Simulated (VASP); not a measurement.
Write the native input for VASP 6.6.1 that does the following.

```yaml
Task: single point
Functional: PBE
Dispersion: D3(BJ)
Potentials_or_basis: VASP PAW PBE potentials, release 64 (Ge_d, Se)
Cutoff: 410 eV
k_mesh: 7 × 6 × 1
Occupations: gaussian, width 0.05 eV
Spin: no spin polarisation
Dipole_correction: yes
Further_INCAR_settings: ALGO = Normal; EDIFF = 1e-06; NBANDS = 50; NELMDL = -8
```

The structure of GeSe lies in POSCAR:

```
GeSe
1.0
    3.8355000000      0.0000000000      0.0000000000
    0.0000000000      4.3954000000      0.0000000000
    0.0000000000      0.0000000000     26.2111975174
Ge Se
4 4
Direct
    0.7500000000      0.6004846460      0.3447604518
    0.2500000000      0.1041523867      0.4455222785
    0.7500000000      0.8958746633      0.5544771233
    0.2500000000      0.3994917510      0.6552388122
    0.2500000000      0.9999255938      0.3485313051
    0.7500000000      0.5018919014      0.4403628595
    0.2500000000      0.4981210967      0.5596371629
    0.7500000000      0.0000579611      0.6514700066
```

These files were run (other wordings do the same):

INCAR

```
  PREC = Accurate
  ENCUT = 410
  EDIFF = 1E-6
  ISMEAR = 0
  SIGMA = 0.05
  LREAL = F
  LASPH = T
  NELM = 120
  ALGO = Normal
  ISIF = 2
  LWAVE = F
  LCHARG = F
  LDIPOL = T
  IDIPOL = 3
  DIPOL = 0.5 0.5 0.500
  GGA = PE
  IVDW = 12
  NBANDS = 50
  GGA_COMPAT = F
  NELMDL = -8
```

KPOINTS

```
regular mesh
0
Gamma
  7 6 1
```

Potentials or basis: VASP PAW PBE potentials, release 64 (Ge_d, Se).

Run with:

```sh
$ cat potpaw_PBE.64/Ge_d/POTCAR potpaw_PBE.64/Se/POTCAR > POTCAR
$ mpirun -np 1 vasp_std > vasp.out
```

It gave:

```
Largest force              : 0.028 eV/Å
Band gap on the k mesh     : 1.10 eV (least direct gap 1.32 eV)
Dispersion energy per atom : -0.295 eV
```

It took 8.9 min on 1 thread of Oxide Virtual Turin-like Processor, with other jobs on the host, peak memory 0.47 GiB.
